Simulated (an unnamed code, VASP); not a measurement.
## One calculation of ZnSe, two programs

```
Zn Se
1.0
     0.00000    2.83242    2.83242
     2.89927    0.00000    2.83242
     2.89927    2.83242    0.00000
Zn Se
1 1
Direct
  0.00000 0.00000 0.00000
  0.25000 0.25000 0.25000
```

Change from the starting cell: uniaxial_x strain +2.4%.

Alike in both runs: task single point; functional HSE06; k mesh 6 × 6 × 6; no spin polarisation.

|  | VASP | unnamed code |
| --- | --- | --- |
| version | VASP 6.6.1 | unnamed code |
| potentials or method | VASP PAW PBE potentials, release 64 (Zn, Se) | plane waves, PAW |
| plane-wave cutoff (eV) | 520 | 420 |
| occupations | gaussian, width 0.01 eV | fixed |
| valence electrons in the cell | 18 | 28 |

The unnamed code gave:

| Item | Value |
| --- | --- |
| gap on the k mesh at the Fermi level (eV) | 2.28 |
| pressure (GPa) | -0.3 |
| traceless stress, the component that is largest in VASP (GPa) | -0.60 |

Question: What did VASP give for the same quantities?

Answer: gap on the k mesh at the Fermi level (eV): 2.27; pressure (GPa): -0.3; traceless stress, the component that is largest in VASP (GPa): -0.60.

VASP's potentials hold 18 valence electrons a cell and the unnamed code's 28, so a difference there can come from the potentials and not from the codes. The unnamed code's warnings: stress exchange threshold loose, stress scf threshold loose.

Cost of the runs:

- unnamed code: 81 s of wall time on 4 threads of an AMD EPYC 7R43 (Zen 3), started by `dft run input.yaml --threads 4 --pin off --max-ram 5529MiB --backend cpu --events-out ev --progress --plain --runs-dir out`.

Each time is that of a single run on a host shared with other jobs, which can slow it. A run may also have computed things that aren't shown. The unnamed code was a development build. These times show the scale of the cost.
